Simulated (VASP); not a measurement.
A run of VASP 6.6.1 is set up as follows.

File INCAR:

```
SYSTEM = C
ALGO = Normal ; EDIFF = 1E-6
ENCUT = 600 ; GGA_COMPAT = .False.
ISIF = 2 ; ISMEAR = -1
LASPH = .True. ; LCHARG = .False.
LREAL = .False. ; LWAVE = .False.
NBANDS = 11 ; NELM = 120
PREC = Accurate ; SIGMA = 0.1
```

The input KPOINTS:

```
k-points
0
Gamma
  23 23 13
  0 0 0
```

The input POSCAR:

```
C
1.0
    1.5896246577      0.0000000000      0.0000000000
   -0.7948123289      1.3766553361      0.0000000000
    0.0000000000      0.0000000000      4.3975668056
C
2
Direct
    0.3333333333      0.6666666667      0.2500000000
    0.6666666667      0.3333333333      0.7500000000
```

Potentials or basis: VASP PAW LDA potentials, release 64 (C).

Run with:

```console
$ cat potpaw_LDA.64/C/POTCAR > POTCAR
$ mpirun -np 1 vasp_std > vasp.out
```

Q: Estimate the pressure.

A: 110.4 GPa.

Q: What does it give for the band gap on the k mesh?

A: Zero (bands 4 and 5 overlap by 4.42 eV).

Stress tensor (GPa, compression positive):
```
110.60   0.00   0.00
  0.00 110.60   0.00
  0.00   0.00 109.89
```

Caveat: the cell stands under pressure.

The LDA single point behind this (2 atoms in its input) needed 58 s on one MPI rank of Intel Xeon (Emerald Rapids). The host was shared, so the time is rough.
